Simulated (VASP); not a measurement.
# SiC (F-43m) in VASP: elastic constants with PBE

Aim: the elastic constants of SiC with PBE.

Program: VASP 6.6.1. These are calculated values, not measurements. Logs are shortened: lines on timing, memory, paths and dates and some standing lists are left out, and cuts for length are marked.

## Step 1: The cell of the first run

The structure is cubic, space group F-43m (No. 216). Conventional cell: a = 4.360 Å, b = 4.360 Å, c = 4.360 Å, α = 90.00°, β = 90.00°, γ = 90.00°. Si (site symmetry -43m) has 4 C at 1.89 Å within 2.5 Å. C (site symmetry -43m) has 4 Si at 1.89 Å within 2.5 Å.

## Step 2: Elastic constants, PBE

INCAR reads:

```
SYSTEM = SiC
  PREC = Accurate
  ENCUT = 600
  EDIFF = 1E-8
  ISMEAR = 0
  SIGMA = 0.01
  LREAL = .False.
  LASPH = .True.
  NELM = 100
  ALGO = Normal
  ISIF = 3
  LWAVE = .False.
  LCHARG = .False.
  GGA = PE
  NBANDS = 11
  IBRION = 6
  NFREE = 2
  POTIM = 0.015
  NSW = 1
```

KPOINTS reads:

```
Automatic mesh
0
Gamma
  12 12 12
  0 0 0
```

POSCAR reads:

```
SiC
1.0
    0.0000000000      2.1798722208      2.1798722208
    2.1798722208      0.0000000000      2.1798722208
    2.1798722208      2.1798722208      0.0000000000
Si C
1 1
Direct
    0.0000000000      0.0000000000      0.0000000000
    0.7500000000      0.7500000000      0.7500000000
```

Potentials or basis: VASP PAW PBE potentials, release 64 (Si, C).

Launch:

```bash
> cat potpaw_PBE.64/Si/POTCAR potpaw_PBE.64/C/POTCAR > POTCAR
> mpirun -np 1 vasp_std > vasp.out
```

OUTCAR:

```text
SYSTEM = SiC
   PREC = Accurate
   ENCUT = 600
   EDIFF = 1E-8
   ISMEAR = 0
   LREAL = .False.
   LASPH = .True.
   NELM = 100
   ISIF = 3
   GGA = PE
   IBRION = 6
   NFREE = 2
   POTIM = 0.015
   NSW = 1

 ion  position               nearest neighbor table
   1  0.000  0.000  0.000-   2 1.89   2 1.89   2 1.89   2 1.89
   2  0.750  0.750  0.750-   1 1.89   1 1.89   1 1.89   1 1.89

  LATTYP: Found a face centered cubic cell.
 ALAT       =     4.3597444416

  Lattice vectors:

 A1 = (   0.0000000000,   2.1798722208,   2.1798722208)
 A2 = (   2.1798722208,   0.0000000000,   2.1798722208)
 A3 = (   2.1798722208,   2.1798722208,   0.0000000000)

Analysis of symmetry for initial positions (statically):
=====================================================================
 Subroutine PRICEL returns:
 Original cell was already a primitive cell.

 Routine SETGRP: Setting up the symmetry group for a
 face centered cubic supercell.

 Subroutine GETGRP returns: Found 24 space group operations
 (whereof 24 operations were pure point group operations)
 out of a pool of 48 trial point group operations.

The static configuration has the point symmetry T_d .

Analysis of symmetry for dynamics (positions and initial velocities):
=====================================================================
 Subroutine PRICEL returns:
 Original cell was already a primitive cell.

 Routine SETGRP: Setting up the symmetry group for a
 face centered cubic supercell.

 Subroutine GETGRP returns: Found 24 space group operations
 (whereof 24 operations were pure point group operations)
 out of a pool of 48 trial point group operations.

The dynamic configuration has the point symmetry T_d .

 Subroutine INISYM returns: Found 24 space group operations
 (whereof 24 operations are pure point group operations),
 and found     1 'primitive' translations

[... 350 lines left out ...]
      6      15.3629      0.00000
      7      15.3922      0.00000
      8      15.4236      0.00000
      9      22.5926      0.00000
     10      22.5927      0.00000
     11      24.5544      0.00000
[... 309 lines left out ...]
 k-point    24 :      -0.4167    0.1667    0.0000
  band No.  band energies     occupation
      1      -3.4275      2.00000
      2       0.1206      2.00000
      3       4.9788      2.00000
      4       6.5884      2.00000
      5      13.2375      0.00000
      6      15.8024      0.00000
      7      16.5946      0.00000
      8      19.2801      0.00000
      9      22.7893      0.00000
     10      23.5155      0.00000
     11      26.2023      0.00000

 [... further k-points ...]
[... 5 lines left out ...]
  --------------------------------------------------------------------------------------
  -------------------------------------------------------------------------------------
  Total        0.3620790      0.3674103      0.3674103      0.0000000     -0.1241372      0.0000000
  in kB       28.0021152     28.4144174     28.4144174      0.0000000     -9.6004016      0.0000000
  external PRESSURE =      28.2769834 kB  Pullay stress =       0.0000000 kB
[... 17 lines left out ...]
  FREE ENERGIE OF THE ION-ELECTRON SYSTEM (eV)
  ---------------------------------------------------
  free  energy   TOTEN  =       -15.0575790938 eV

  energy  without entropy=      -15.0575790938  energy(sigma->0) =      -15.05757909

 INTERNAL STRAIN TENSORS FROM STRAINED CELLS
 ============================================

 INTERNAL STRAIN TENSOR FOR ION    1 for displacements in x,y,z  (eV/Angst):
          X           Y           Z          XY          YZ          ZX
  --------------------------------------------------------------------------------
  x     0.00000     0.00000    -0.00000    -0.00000    -8.27541     0.00000
  y    -0.00000    -0.00000    -0.00000    -0.00000     0.00000    -8.27547
  z    -0.00000     0.00000    -0.00000    -8.27544    -0.00000     0.00000

 INTERNAL STRAIN TENSORS FROM DISPLACED ATOMS
 ============================================

 INTERNAL STRAIN TENSOR FOR ION    1 for displacements in x,y,z  (eV/Angst):
          X           Y           Z          XY          YZ          ZX
  --------------------------------------------------------------------------------
  x     0.00000    -0.00000    -0.00000     0.00000    -8.27179     0.00000
  y    -0.00000     0.00000    -0.00000     0.00000     0.00000    -8.27179
  z    -0.00000    -0.00000     0.00000    -8.27179     0.00000     0.00000

 INTERNAL STRAIN TENSOR FOR ION    2 for displacements in x,y,z  (eV/Angst):
          X           Y           Z          XY          YZ          ZX
  --------------------------------------------------------------------------------
  x     0.00000     0.00000     0.00000     0.00000     8.27384     0.00000
  y     0.00000     0.00000     0.00000     0.00000     0.00000     8.27384
  z     0.00000     0.00000     0.00000     8.27384     0.00000     0.00000

 Eigenvectors and eigenvalues of the dynamical matrix
 ----------------------------------------------------

   1 f  =   23.581034 THz   148.164008 2PiTHz  786.578636 cm-1    97.523278 meV
             X         Y         Z           dx          dy          dz
      0.000000  0.000000  0.000000     0.000000    0.547325    0.000000
      3.269808  3.269808  3.269808     0.000000   -0.836920    0.000000
[... 21 lines left out ...]
   6 f/i=    0.000217 THz     0.001366 2PiTHz    0.007251 cm-1     0.000899 meV
             X         Y         Z           dx          dy          dz
      0.000000  0.000000  0.000000     0.000000    0.000000    0.836920
      3.269808  3.269808  3.269808     0.000000    0.000000    0.547325

--------------------------------------------------------------------------------------------------------

 ELASTIC MODULI CONTR FROM IONIC RELAXATION (kBar)
 Direction    XX          YY          ZZ          XY          YZ          ZX
 --------------------------------------------------------------------------------
 XX          -0.0000     -0.0000     -0.0000     -0.0000     -0.0000     -0.0000
 YY          -0.0000     -0.0000     -0.0000     -0.0000     -0.0000     -0.0000
 ZZ          -0.0000     -0.0000     -0.0000     -0.0000     -0.0000     -0.0000
 XY          -0.0000     -0.0000     -0.0000   -276.5121      0.0000      0.0000
 YZ          -0.0000     -0.0000     -0.0000      0.0000   -276.5121      0.0000
 ZX          -0.0000     -0.0000     -0.0000      0.0000      0.0000   -276.5121
 --------------------------------------------------------------------------------

 TOTAL ELASTIC MODULI (kBar)
 Direction    XX          YY          ZZ          XY          YZ          ZX
 --------------------------------------------------------------------------------
 XX        3913.3677   1345.5907   1345.5907      0.0000     -0.0000     -0.0000
 YY        1345.5907   3913.3677   1345.5907      0.0000      0.0000      0.0000
 ZZ        1345.5907   1345.5907   3913.3677     -0.0000      0.0000     -0.0000
 XY           0.0000      0.0000     -0.0000   2460.2379      0.0000      0.0000
 YZ          -0.0000      0.0000      0.0000      0.0000   2460.2379      0.0000
 ZX          -0.0000      0.0000     -0.0000      0.0000      0.0000   2460.2379
 --------------------------------------------------------------------------------
```

OSZICAR:

```text
N       E                     dE             d eps       ncg     rms          rms(c)
DAV:   1     0.441130591769E+01    0.44113E+01   -0.42850E+03  1632   0.689E+02
DAV:   2    -0.162912380804E+02   -0.20703E+02   -0.20106E+02  1977   0.117E+02
[... 188 lines left out ...]
DAV:   1    -0.150601077189E+02   -0.25286E-02   -0.13702E+00  6253   0.758E+00    0.328E-01
DAV:   2    -0.150583011676E+02    0.18066E-02   -0.11161E-02  7577   0.775E-01    0.142E-01
DAV:   3    -0.150575654567E+02    0.73571E-03   -0.25650E-03  7090   0.313E-01    0.273E-02
DAV:   4    -0.150575790536E+02   -0.13597E-04   -0.13511E-04  7456   0.892E-02    0.171E-02
DAV:   5    -0.150575790840E+02   -0.30451E-07   -0.27368E-06  7206   0.130E-02    0.145E-03
DAV:   6    -0.150575790945E+02   -0.10427E-07   -0.72385E-08  7467   0.193E-03    0.790E-04
DAV:   7    -0.150575790938E+02    0.61141E-09   -0.74885E-09  4775   0.620E-04
  17 F= -.15057579E+02 E0= -.15057579E+02  d E =-.544510E-42
```

stdout:

```text
POSCAR found type information on POSCAR SiC
 POSCAR found :  2 types and       2 ions
 scaLAPACK will be used
 LDA part: xc-table for (Slater+PW92), standard interpolation
 POSCAR, INCAR and KPOINTS ok, starting setup
 FFT: planning ... GRIDC
 FFT: planning ... GRID_SOFT
 FFT: planning ... GRID
 WAVECAR not read
 entering main loop
 Found     2 degrees of freedom:
 Adding 6 more for cell shape distortion
 Finite differences POTIM= 0.01500 DOF=   8
 bond charge predicted
 Finite differences progress:
 bond charge predicted
 Finite differences progress:
 bond charge predicted
 Finite differences progress:
 bond charge predicted
 Finite differences progress:
 bond charge predicted
 Finite differences progress:
 bond charge predicted
 Finite differences progress:
 bond charge predicted
 Finite differences progress:
 bond charge predicted
 Finite differences progress:
 bond charge predicted
 Finite differences progress:
 bond charge predicted
 Finite differences progress:
 bond charge predicted
 Finite differences progress:
 bond charge predicted
 Finite differences progress:
 bond charge predicted
 Finite differences progress:
 bond charge predicted
 Finite differences progress:
 bond charge predicted
 Finite differences progress:
 bond charge predicted
 Finite differences progress:
```

It took 10 min on 1 thread of Intel Xeon Platinum 8488C (Sapphire Rapids), shared host; peak memory 0.35 GiB.

Results:

```yaml
Elastic_constants_C11_C12_C44: 394, 137, 246 GPa
Voigt_bulk_modulus: 223 GPa
Highest_phonon_frequency_at_Γ_LO-TO_splitting_left_out: 787 cm⁻¹
```

Phonon frequencies in cm⁻¹ (negative: imaginary):
```
              q point        frequencies
(0.000, 0.000, 0.000)  0 0 0 787 787 787
```

Elastic tensor in Voigt notation (GPa, in the Cartesian axes of the cell as first typed):
```
394 137 137   0   0   0
137 394 137   0   0   0
137 137 394   0   0   0
  0   0   0 246   0   0
  0   0   0   0 246   0
  0   0   0   0   0 246
```

Clamped-ion elastic tensor (GPa):
```
394 137 137   0   0   0
137 394 137   0   0   0
137 137 394   0   0   0
  0   0   0 274   0   0
  0   0   0   0 274   0
  0   0   0   0   0 274
```

Note on the elastic constants: the cell is under a pressure of 2.8 GPa, the mean of the first three numbers on the first "in kB" line of OUTCAR. That line isn't among those quoted here. VASP's IBRION = 6 tables leave the pressure out of the nine constants of the upper-left block (C11, C12, …, C33). This is a convention, and it matters only for a stressed cell: the moduli and the test of stability need the slopes of stress against strain, which include it. So 2.8 GPa was added to those nine, and the others, such as C44, are unchanged. That makes C11 394 GPa in place of 391, and the Voigt bulk modulus 223 GPa in place of 220. The table in the OUTCAR excerpt is as VASP printed it.

Caveat: the cell is under stress, which shifts elastic constants.
